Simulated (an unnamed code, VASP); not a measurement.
**WS2 in VASP and in the unnamed code**

The input INCAR:

```
ALGO = Normal
EDIFF = 1E-6
EDIFFG = -0.01
ENCUT = 600
GGA = RP
IBRION = 2
ISIF = 3
ISMEAR = -1
IVDW = 12
LASPH = True
LCHARG = False
LREAL = False
LWAVE = False
NELM = 80
NSW = 60
PREC = Accurate
SIGMA = 0.05
```

The input KPOINTS:

```
k-points
0
Gamma
  10 10 3
```

POSCAR

```
WS2
1.0
    3.1800000000      0.0000000000      0.0000000000
   -1.5900000000      2.7539607840      0.0000000000
    0.0000000000      0.0000000000     12.5000000000
W S
2 4
Direct
    0.6666666667      0.3333333333      0.7500000000
    0.3333333333      0.6666666667      0.2500000000
    0.6666666667      0.3333333333      0.3750000000
    0.3333333333      0.6666666667      0.8750000000
    0.6666666667      0.3333333333      0.1250000000
    0.3333333333      0.6666666667      0.6250000000
```

Contents of input.yaml:

```yaml
crystal:
  lattice:
    - [3.18, 0.0, 0.0]
    - [-1.59, 2.753960784, 0.0]
    - [0.0, 0.0, 12.5]
  atoms:
    - { symbol: W, position: [0.6666666667, 0.3333333333, 0.75] }
    - { symbol: W, position: [0.3333333333, 0.6666666667, 0.25] }
    - { symbol: S, position: [0.6666666667, 0.3333333333, 0.375] }
    - { symbol: S, position: [0.3333333333, 0.6666666667, 0.875] }
    - { symbol: S, position: [0.6666666667, 0.3333333333, 0.125] }
    - { symbol: S, position: [0.3333333333, 0.6666666667, 0.625] }
hamiltonian:
  xc: rpbe
  pseudopotentials: { kind: paw }
  dispersion: d3bj
kpoints:
  mp_grid: { grid: [10, 10, 3] }
scf:
  occupations: { method: fermi_dirac, width: 0.05 }
output:
  forces: true
  stress: true
  write_density: true
  write_potential: true
  elf: true
  volumetric_format: npy
relax:
  f_tol: 0.01
  max_steps: 40
  cell: { stress_tol: 0.05 }
```

Alike in both runs: task relaxation of cell and atoms; functional RPBE; dispersion D3(BJ); k mesh 10 × 10 × 3; occupations fermi-dirac, width 0.05 eV; no spin polarisation.

```csv
,VASP,unnamed code
version,VASP 6.6.1,unnamed code
potentials or method,"VASP PAW PBE potentials, release 64 (W_sv, S)",unnamed-code PAW
plane-wave cutoff (eV),600,420
valence electrons in the cell,52,52
```

|  | VASP | unnamed code | unnamed code less VASP |
| --- | --- | --- | --- |
| gap on the k mesh at the Fermi level, each at its own relaxed structure (eV) | 0.36 | 0.33 | -0.029 |
| relaxed volume (Å³/atom) | 14.62 | 14.62 | +0.002 |
| relaxed length of the cell vector where the two differ most in proportion (Å) | 11.222 | 11.229 | +0.0061 |

VASP's potentials were made for PBE, not for RPBE.

Neither program's run includes spin-orbit coupling. Noted on VASP's run: the volume moved by over 15 %. Noted on the unnamed code's run: the volume moved by over 15 %; odd divisions of the mesh miss points on the zone boundary, where band edges often lie, so the gap on the mesh can be too wide; the plane-wave basis is chosen anew once the cell has moved, so the energies of steps on either side of that aren't comparable.

Cost of the runs:

- unnamed code: 48 s of wall time on 2 threads of an Intel Xeon at 2.5 GHz (Skylake/Cascade Lake), started by `dft run input.yaml --threads 2 --pin off --max-ram 5632MiB --backend cpu --events-out ev --progress --plain --runs-dir out`.

Each run was timed once on a shared host, so it is rough. The unnamed code's time covers its whole relaxation, of 8 steps. The unnamed code was a development build. These times show the scale of the cost.
